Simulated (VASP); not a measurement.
# Fe (Im-3m) in VASP: further runs

Fe is run at these levels: r2SCAN; tasks: single point.

Program: VASP 6.6.1. These are calculated values, not measurements. Logs are shortened: lines on timing, memory, paths and dates and some standing lists are left out, and cuts for length are marked.

## 1. The cell of the first run

It takes space group Im-3m (No. 229, cubic). Conventional cell: a = 2.730 Å, b = 2.730 Å, c = 2.730 Å, α = 90.00°, β = 90.00°, γ = 90.00°. Fe (site symmetry m-3m) has 14 Fe at 2.36 to 2.73 Å within 3.1 Å.

## 2. Single point, r2SCAN

Contents of POSCAR:

```
Fe
1.0
   -1.3650158294      1.3650158294      1.3650158294
    1.3650158294     -1.3650158294      1.3650158294
    1.3650158294      1.3650158294     -1.3650158294
Fe
1
Direct
    0.0000000000      0.0000000000      0.0000000000
```

Contents of INCAR.step1:

```
SYSTEM = Fe
  PREC = Accurate
  ENCUT = 660
  ISMEAR = 1
  SIGMA = 1.0
  LREAL = .FALSE.
  LASPH = .TRUE.
  NELM = 120
  NBANDS = 10
  GGA = PE
  ALGO = Normal
  EDIFF = 1E-5
  LWAVE = .TRUE.
  LCHARG = .FALSE.
  GGA_COMPAT = .FALSE.
```

Contents of INCAR.step2:

```
SYSTEM = Fe
  PREC = Accurate
  ENCUT = 660
  EDIFF = 1E-6
  ISMEAR = 1
  SIGMA = 1.0
  LREAL = .FALSE.
  LASPH = .TRUE.
  NELM = 120
  ALGO = Normal
  ISIF = 2
  LWAVE = .FALSE.
  LCHARG = .FALSE.
  METAGGA = R2SCAN
  LMIXTAU = .TRUE.
  NBANDS = 10
  ISTART = 1
  GGA_COMPAT = .FALSE.
```

Contents of KPOINTS:

```
regular mesh
0
G
  16 16 16
  0 0 0
```

Potentials or basis: VASP PAW PBE potentials, release 64 (Fe).

The run is started by

```
$ cat potpaw_PBE.64/Fe/POTCAR > POTCAR
$ cp INCAR.step1 INCAR
$ mpirun -np 1 vasp_std > vasp.out
$ cp INCAR.step2 INCAR
$ mpirun -np 1 vasp_std > vasp.out
```

OUTCAR:

```text
SYSTEM = Fe
   PREC = Accurate
   ENCUT = 660
   EDIFF = 1E-6
   ISMEAR = 1
   LREAL = .FALSE.
   LASPH = .TRUE.
   NELM = 120
   ISIF = 2
   METAGGA = R2SCAN
   ISTART = 1

 ion  position               nearest neighbor table
   1  0.000  0.000  0.000-

  LATTYP: Found a body centered cubic cell.
 ALAT       =     2.7300316588

  Lattice vectors:

 A1 = (  -1.3650158294,   1.3650158294,   1.3650158294)
 A2 = (   1.3650158294,  -1.3650158294,   1.3650158294)
 A3 = (   1.3650158294,   1.3650158294,  -1.3650158294)

Analysis of symmetry for initial positions (statically):
=====================================================================
 Subroutine PRICEL returns:
 Original cell was already a primitive cell.

 Routine SETGRP: Setting up the symmetry group for a
 body centered cubic supercell.

 Subroutine GETGRP returns: Found 48 space group operations
 (whereof 48 operations were pure point group operations)
 out of a pool of 48 trial point group operations.

The static configuration has the point symmetry O_h .

Analysis of symmetry for dynamics (positions and initial velocities):
=====================================================================
 Subroutine PRICEL returns:
 Original cell was already a primitive cell.

 Routine SETGRP: Setting up the symmetry group for a
 body centered cubic supercell.

 Subroutine GETGRP returns: Found 48 space group operations
 (whereof 48 operations were pure point group operations)
 out of a pool of 48 trial point group operations.

The dynamic configuration has the point symmetry O_h .

 Subroutine INISYM returns: Found 48 space group operations
 (whereof 48 operations are pure point group operations),
 and found     1 'primitive' translations

----------------------------------------------------------------------------------------

                                     Primitive cell

  volume of cell :      10.1736

  direct lattice vectors                    reciprocal lattice vectors
    -1.365015829  1.365015829  1.365015829     0.000000000  0.366296118  0.366296118
     1.365015829 -1.365015829  1.365015829     0.366296118  0.000000000  0.366296118
     1.365015829  1.365015829 -1.365015829     0.366296118  0.366296118  0.000000000

  length of vectors
     2.364276770  2.364276770  2.364276770     0.518020939  0.518020939  0.518020939

  position of ions in fractional coordinates (direct lattice)
     0.000000000  0.000000000  0.000000000

  ion indices of the primitive-cell ions
   primitive index   ion index
                 1           1

----------------------------------------------------------------------------------------

 KPOINTS: regular mesh

Automatic generation of k-mesh.
 Grid dimensions read from file:
 generate k-points for:   16   16   16

 Generating k-lattice:

  Cartesian coordinates                     Fractional coordinates (reciprocal lattice)
     0.000000000  0.022893507  0.022893507     0.062500000  0.000000000  0.000000000
     0.022893507  0.000000000  0.022893507     0.000000000  0.062500000  0.000000000
     0.022893507  0.022893507  0.000000000     0.000000000  0.000000000  0.062500000

  Length of vectors
     0.032376309  0.032376309  0.032376309

  Shift w.r.t. Gamma in fractional coordinates (k-lattice)
     0.000000000  0.000000000  0.000000000

 Subroutine IBZKPT returns following result:
 ===========================================

 Found    145 irreducible k-points:

 Following reciprocal coordinates:
            Coordinates               Weight
  0.000000  0.000000  0.000000      1.000000
  0.062500  0.000000  0.000000     12.000000
  0.125000  0.000000  0.000000     12.000000
  0.187500  0.000000  0.000000     12.000000
  0.250000  0.000000  0.000000     12.000000
  0.312500  0.000000  0.000000     12.000000
[... 16 lines left out ...]
  0.187500  0.187500  0.000000     24.000000
  0.250000  0.187500  0.000000     48.000000
 [... further k-points ...]
   k-points           NKPTS =    145   k-points in BZ     NKDIM =    145   number of bands    NBANDS=     10
   number of dos      NEDOS =    301   number of ions     NIONS =      1
   total plane-waves  NPLWV =   8000
   dimension x,y,z NGX =    20 NGY =   20 NGZ =   20
   dimension x,y,z NGXF=    40 NGYF=   40 NGZF=   40
   ions per type =               1
   NGX,Y,Z   is equivalent  to a cutoff of  14.06, 14.06, 14.06 a.u.
   NGXF,Y,Z  is equivalent  to a cutoff of  28.13, 28.13, 28.13 a.u.
 SYSTEM =  Fe
   PREC   = accura    normal or accurate (medium, high low for compatibility)
   ISTART =      1    job   : 0-new  1-cont  2-samecut
   ICHARG =      0    charge: 1-file 2-atom 10-const
   ISPIN  =      1    spin polarized calculation?
   LNONCOLLINEAR =      F non collinear calculations
   LSORBIT =      F    spin-orbit coupling
   LASPH  =      T    aspherical Exc in radial PAW
   ENCUT  =  660.0 eV  48.51 Ry    6.96 a.u.   4.95  4.95  4.95*2*pi/ulx,y,z
   NELM   =    120;   NELMIN=  2; NELMDL=  0     # of ELM steps
   EDIFF  = 0.1E-05   stopping-criterion for ELM
   LREAL  =      F    real-space projection
   EDIFFG = 0.1E-04   stopping-criterion for IOM
   NSW    =      0    number of steps for IOM
   IBRION =     -1    ionic relax: 0-MD 1-quasi-New 2-CG
   NFREE  =      0    steps in history (QN), initial steepest desc. (CG)
   ISIF   =      2    stress and relaxation
   ISYM   =      2    0-nonsym 1-usesym 2-fastsym
   POTIM  = 0.5000    time-step for ionic-motion
   TEBEG  =    0.0;   TEEND  =   0.0 temperature during run
   PSTRESS=    0.0 pullay stress
   NELECT =       8.0000    total number of electrons
   NUPDOWN=      -1.0000    fix difference up-down
   EMIN   =  10.00;   EMAX   =-10.00  energy-range for DOS
   EFERMI =   0.00;   METHOD = LEGACY
   ISMEAR =     1;   SIGMA  =   1.00  broadening in eV -4-tet -1-fermi 0-gaus
   EFERMI_NEDOS =   21; number of points for ismear=-14 and -15
   IALGO  =     38    algorithm
   IMIX   =      4    mixing-type and parameters
     AMIX     =   0.40;   BMIX     =  1.00
     AMIX_MAG =   1.60;   BMIX_MAG =  1.00
  volume/ion in A,a.u.               =      10.17        68.65
  Fermi-wavevector in a.u.,A,eV,Ry     =   1.511056  2.855481 31.066038  2.283289
  Thomas-Fermi vector in A             =   2.621164
   LORBIT       =      0    0 simple, 1 ext, 2 COOP (PROOUT), +10 PAW based schemes
   METAGGA = R2SCAN    functional components
   LHFCALC =     F    Hartree Fock is set to
   AEXX    =    0.0000 exact exchange contribution
   IVDW    =     0    specifies the selected vdW correction
   LEPSILON=     F    determine dielectric tensor
   LRPA    =     F    only Hartree local field effects (RPA)
 non-spin polarized calculation
 Methfessel and Paxton  Order N= 1 SIGMA  =   1.00
  energy-cutoff  :      660.00
  volume of cell :       10.17
 maximum number of plane-waves:       403
   NGX =  9   NGY =  9   NGZ =  9

 number of electron       7.9999999 magnetization

 Free energy of the ion-electron system (eV)
  ---------------------------------------------------
  ext. energy  EPLUGINS =         0.00000000
  ---------------------------------------------------
  free energy    TOTEN  =       -13.39369539 eV

  energy without entropy =      -13.14586154  energy(sigma->0) =      -13.31108411

 E-fermi :   6.9539     XC(G=0): -15.0349

 val. band max:        6.9531711844   @ k =   0.3750   0.0625   0.0625
 cond. band min:       6.9587140460   @ k =   0.1250   0.0625   0.0625
 fundamental gap:      0.0055428616
 Fermi energy:         6.9538750126

 k-point     1 :       0.0000    0.0000    0.0000
  band No.  band energies     occupation
      1      -2.6274      2.00000
      2       4.9891      2.01789
      3       4.9891      2.01789
      4       4.9891      2.01789
      5       6.9740      0.96597
      6       6.9740      0.96596
      7      34.1349      0.00000
      8      34.1349      0.00000
      9      34.1349      0.00000
     10      40.2389      0.00000

 k-point     2 :       0.0625    0.0000    0.0000
  band No.  band energies     occupation
      1      -2.4425      2.00000
      2       4.9304      2.01481
      3       4.9815      2.01747
      4       5.0976      2.02473
      5       6.9121      1.07060
      6       6.9787      0.95803
      7      33.0805      0.00000
      8      33.9089      0.00000
      9      34.0597      0.00000
     10      39.8219      0.00000

 k-point     3 :       0.1250    0.0000    0.0000
  band No.  band energies     occupation
      1      -1.9032      2.00000
      2       4.7654      2.00830
      3       4.9408      2.01533
      4       5.4128      2.05158
      5       6.7725      1.30145
      6       6.9944      0.93154
      7      30.7410      0.00000
      8      33.1099      0.00000
      9      33.8741      0.00000
     10      39.2020      0.00000

 k-point     4 :       0.1875    0.0000    0.0000
  band No.  band energies     occupation
      1      -1.0628      2.00000
      2       4.5245      2.00316
      3       4.8415      2.01094
      4       5.9042      2.05909
      5       6.6631      1.46991
      6       7.0245      0.88079
      7      27.8883      0.00000
      8      31.8037      0.00000
      9      33.6532      0.00000
     10      36.9380      0.00000
[... 222 lines left out ...]
 k-point    22 :       0.4375    0.1250    0.0000
  band No.  band energies     occupation
      1       1.9991      2.00000
      2       3.6264      2.00003
      3       5.6689      2.06989
      4       6.8780      1.12795
      5       7.5587      0.15563
      6      10.1433     -0.00006
      7      16.1796     -0.00000
      8      24.5597     -0.00000
      9      29.0633      0.00000
     10      34.8610      0.00000

 k-point    23 :       0.1875    0.1875    0.0000
  band No.  band energies     occupation
      1       1.3409      2.00000
      2       4.0407      2.00030
      3       4.2470      2.00087
      4       6.5330      1.64718
      5       7.2420      0.53410
      6       7.8946     -0.03566
      7      23.4643     -0.00000
      8      24.7652     -0.00000
      9      31.3257      0.00000
     10      35.3938      0.00000

 k-point    24 :       0.2500    0.1875    0.0000
  band No.  band energies     occupation
      1       2.0842      2.00000
      2       3.8146      2.00008
      3       4.3199      2.00125
      4       6.6380      1.50618
      5       7.3241      0.41844
      6       8.9271     -0.01742
      7      20.9874     -0.00000
      8      23.3354     -0.00000
      9      30.1812      0.00000
     10      35.6330      0.00000

 [... further k-points ...]

------------------------ aborting loop because EDIFF is reached ----------------------------------------

  FORCE on cell =-STRESS in cart. coord.  units (eV):
  Direction    XX          YY          ZZ          XY          YZ          ZX
  --------------------------------------------------------------------------------------
  -------------------------------------------------------------------------------------
  Total        0.2023821      0.2023821      0.2023821      0.0000000      0.0000000     -0.0000000
  in kB       31.8720231     31.8720231     31.8720231      0.0000000      0.0000000     -0.0000000
  external PRESSURE =      31.8720231 kB  Pullay stress =       0.0000000 kB

 VOLUME and BASIS-vectors are now :
 -----------------------------------------------------------------------------
  energy-cutoff  :      660.00
  volume of cell :       10.17
      direct lattice vectors                 reciprocal lattice vectors
    -1.365015829  1.365015829  1.365015829     0.000000000  0.366296118  0.366296118
     1.365015829 -1.365015829  1.365015829     0.366296118  0.000000000  0.366296118
     1.365015829  1.365015829 -1.365015829     0.366296118  0.366296118  0.000000000

 POSITION                                       TOTAL-FORCE (eV/Angst)
 -----------------------------------------------------------------------------------
      0.00000      0.00000      0.00000         0.000000     -0.000000     -0.000000
 -----------------------------------------------------------------------------------
    total drift:                                0.000000     -0.000000     -0.000000

  FREE ENERGIE OF THE ION-ELECTRON SYSTEM (eV)
  ---------------------------------------------------
  free  energy   TOTEN  =       -13.3936953922 eV

  energy  without entropy=      -13.1458615406  energy(sigma->0) =      -13.31108411
```

Wall time 90 s (1 thread of Intel Xeon 8481C, shared host); peak memory 0.14 GiB.

Results:

| Property | Result |
| --- | --- |
| Free energy | -13.3937 eV |
| Pressure | 3.2 GPa |
| Band gap on the k mesh | zero (bands 4 and 5 overlap by 2.13 eV) |

Levels at points of the mesh, in eV from the Fermi level:
```tsv
k point	band 1	band 2	band 3	band 4	band 5	band 6	band 7	band 8
(0.00, 0.00, 0.00)	-9.58	-1.96	-1.96	-1.96	0.02	0.02	27.18	27.18
(0.50, 0.00, 0.00)	-5.33	-3.38	-0.03	0.30	0.38	1.41	9.20	20.18
(0.50, 0.50, 0.50)	-5.05	-5.05	1.07	1.07	1.07	11.33	11.33	11.33
```

Caveat: the cell stands under pressure; so wide a smearing shifts energies and pressures; the PAW data sets were made with another functional, which shifts forces and pressure a little; the run has no spin polarisation.

## 3. Single point, r2SCAN

POSCAR is that of step 2.

Contents of INCAR.step1:

```
  ALGO = Normal
  EDIFF = 1E-5
  ENCUT = 660
  GGA = PE
  GGA_COMPAT = F
  ISMEAR = 1
  LASPH = T
  LCHARG = F
  LREAL = F
  LWAVE = T
  NBANDS = 10
  NELM = 120
  PREC = Accurate
  SIGMA = 0.1
```

Contents of INCAR.step2:

```
  ALGO = Normal
  EDIFF = 1E-6
  ENCUT = 660
  GGA_COMPAT = F
  ISIF = 2
  ISMEAR = 1
  ISTART = 1
  LASPH = T
  LCHARG = T
  LELF = T
  LMIXTAU = T
  LREAL = F
  LVHAR = T
  LWAVE = F
  METAGGA = R2SCAN
  NBANDS = 10
  NELM = 120
  PREC = Accurate
  SIGMA = 0.1
```

Contents of KPOINTS:

```
k-points
0
Gamma
  16 16 16
```

Potentials or basis: VASP PAW PBE potentials, release 64 (Fe).

The run is started by

```
$ cat potpaw_PBE.64/Fe/POTCAR > POTCAR
$ cp INCAR.step1 INCAR
$ mpirun -np 1 vasp_std > vasp.out
$ cp INCAR.step2 INCAR
$ mpirun -np 1 vasp_std > vasp.out
```

Wall time 58 s (1 thread of Intel Xeon 8481C, shared host); peak memory 0.15 GiB.

It converged, with:

```
Free energy            : -13.2984 eV
Pressure               : -0.3 GPa
Band gap on the k mesh : zero (bands 4 and 5 overlap by 2.13 eV)
```

Levels at points of the mesh, in eV from the Fermi level:
```tsv
k point	band 2	band 3	band 4	band 5	band 6	band 7
(0.00, 0.00, 0.00)	-2.03	-2.03	-2.03	0.00	0.00	27.18
(0.50, 0.00, 0.00)	-3.44	-0.06	0.28	0.36	1.34	9.16
(0.50, 0.50, 0.50)	-5.06	1.00	1.00	1.00	11.31	11.31
```

Caveat: the PAW data sets were made with another functional, which shifts forces and pressure a little; the run has no spin polarisation. Spin polarisation is off, so any magnetic state and its effect on volume and gap are missing.

## 4. Single point, r2SCAN

POSCAR is that of step 3.

Contents of INCAR.step1:

```
SYSTEM = Fe
PREC = Accurate ; ENCUT = 660
ISMEAR = 0 ; SIGMA = 0.6
LREAL = .False. ; LASPH = .True.
NELM = 120 ; NBANDS = 10
GGA = PE ; ALGO = Normal
EDIFF = 1E-5 ; LWAVE = .True.
LCHARG = .False. ; GGA_COMPAT = .False.
```

Contents of INCAR.step2:

```
SYSTEM = Fe
PREC = Accurate ; ENCUT = 660
EDIFF = 1E-6 ; ISMEAR = 0
SIGMA = 0.6 ; LREAL = .False.
LASPH = .True. ; NELM = 120
ALGO = Normal ; ISIF = 2
LWAVE = .False. ; LCHARG = .False.
METAGGA = R2SCAN ; LMIXTAU = .True.
NBANDS = 10 ; ISTART = 1
GGA_COMPAT = .False.
```

Contents of KPOINTS:

```
regular mesh
0
Gamma
  16 16 16
  0 0 0
```

The run is started by

```
$ cat potpaw_PBE.64/Fe/POTCAR > POTCAR
$ cp INCAR.step1 INCAR
$ mpirun -np 1 vasp_std > vasp.out
$ cp INCAR.step2 INCAR
$ mpirun -np 1 vasp_std > vasp.out
```

Run time: 55 s. Hardware: 1 thread of Intel Xeon 8481C, shared host; peak memory 0.14 GiB.

The run converged. Its results:

```yaml
Free_energy: -13.5469 eV
Pressure: 4.5 GPa
Band_gap_on_the_k_mesh: zero (bands 4 and 5 overlap by 2.13 eV)
```

Levels at points of the mesh, in eV from the Fermi level:
| k point | band 1 | band 2 | band 3 | band 4 | band 5 | band 6 | band 7 | band 8 |
| --- | --- | --- | --- | --- | --- | --- | --- | --- |
| (0.00, 0.00, 0.00) | -9.59 | -1.97 | -1.97 | -1.97 | 0.02 | 0.02 | 27.16 | 27.16 |
| (0.50, 0.00, 0.00) | -5.34 | -3.39 | -0.03 | 0.29 | 0.36 | 1.40 | 9.19 | 20.17 |
| (0.50, 0.50, 0.50) | -5.06 | -5.06 | 1.06 | 1.06 | 1.06 | 11.32 | 11.32 | 11.32 |

Caveat: the cell stands under pressure; so wide a smearing shifts energies and pressures; the PAW data sets were made with another functional, which shifts forces and pressure a little; the run has no spin polarisation. Spin polarisation is off, so any magnetic state and its effect on volume and gap are missing.

## 5. Summary

```csv
smearing,gap on the mesh (eV),pressure (GPa)
methfessel-paxton 1 eV,none,3.2
methfessel-paxton 0.1 eV,none,-0.3
gaussian 0.6 eV,none,4.5
```

Alike in all rows: task single point; level r2SCAN; potentials or basis VASP PAW PBE potentials, release 64 (Fe); no spin polarisation; cell as given; k mesh 16 × 16 × 16; cutoff (eV) 660.

Caveats: the PAW data sets were made with another functional, which shifts forces and pressure a little; the run has no spin polarisation; the cell stands under pressure (at least some runs); so wide a smearing shifts energies and pressures (at least some runs).

Total energies depend on the potentials used, so only differences within one code and one set of settings carry meaning.
